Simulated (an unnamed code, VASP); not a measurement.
# One calculation of NbTe, two programs

The input INCAR:

```
  PREC = Accurate
  ENCUT = 520
  EDIFF = 1E-6
  ISMEAR = 0
  SIGMA = 0.05
  LREAL = F
  LASPH = T
  NELM = 150
  ALGO = Normal
  ISIF = 2
  LWAVE = F
  LCHARG = T
  ISPIN = 2
  MAGMOM = 1.61 0
  LORBIT = 11
  LMAXMIX = 4
  GGA = PE
  LELF = T
  LVHAR = T
  NBANDS = 20
```

Contents of KPOINTS:

```
Automatic mesh
0
Gamma
  10 10 10
```

File POSCAR:

```
NbTe
1.0
    0.0000000000      3.1416206694      3.1416206694
    3.1416206694      0.0000000000      3.1416206694
    3.1416206694      3.1416206694      0.0000000000
Nb Te
1 1
Direct
    0.0000000000      0.0000000000      0.0000000000
    0.2500000000      0.2500000000      0.2500000000
```

Input for the unnamed code:

```yaml
crystal:
  lattice:
    - [0.0, 3.1416206694, 3.1416206694]
    - [3.1416206694, 0.0, 3.1416206694]
    - [3.1416206694, 3.1416206694, 0.0]
  atoms:
    - { symbol: Nb, position: [0.0, 0.0, 0.0], spin: 1.61 }
    - { symbol: Te, position: [0.25, 0.25, 0.25] }
basis:
  ecutwfc: 420
  ecutrho_ratio: 4
kpoints:
  mp_grid: { grid: [10, 10, 10] }
hamiltonian:
  xc: pbe
scf:
  occupations: { method: gaussian, width: 0.05 }
output:
  forces: true
  stress: true
  eigenvalues: true
  populations: true
magnetization:
  spin_polarized: true
```

Alike in both runs: task single point; functional PBE; k mesh 10 × 10 × 10; occupations gaussian, width 0.05 eV; collinear spin.

|  | VASP | unnamed code |
| --- | --- | --- |
| version | VASP 6.6.1 | unnamed code |
| potentials or method | VASP PAW PBE potentials, release 64 (Nb_sv, Te) | scalar-relativistic, plane waves, PAW |
| plane-wave cutoff (eV) | 520 | 420 |
| valence electrons in the cell | 19 | 29 |

```csv
,VASP,unnamed code,unnamed code less VASP
pressure (GPa),2.5,2.6,+0.12
net moment per atom (μB),1.06,1.06,0.000
size of the moment on the site where the two differ most (μB),1.54,1.43,-0.109
```

Site moments also hang on the region over which each program counts them. VASP's potentials hold 19 valence electrons a cell and the unnamed code's 29, so a difference there can come from the potentials and not from the codes.

Spin-orbit coupling is off throughout.
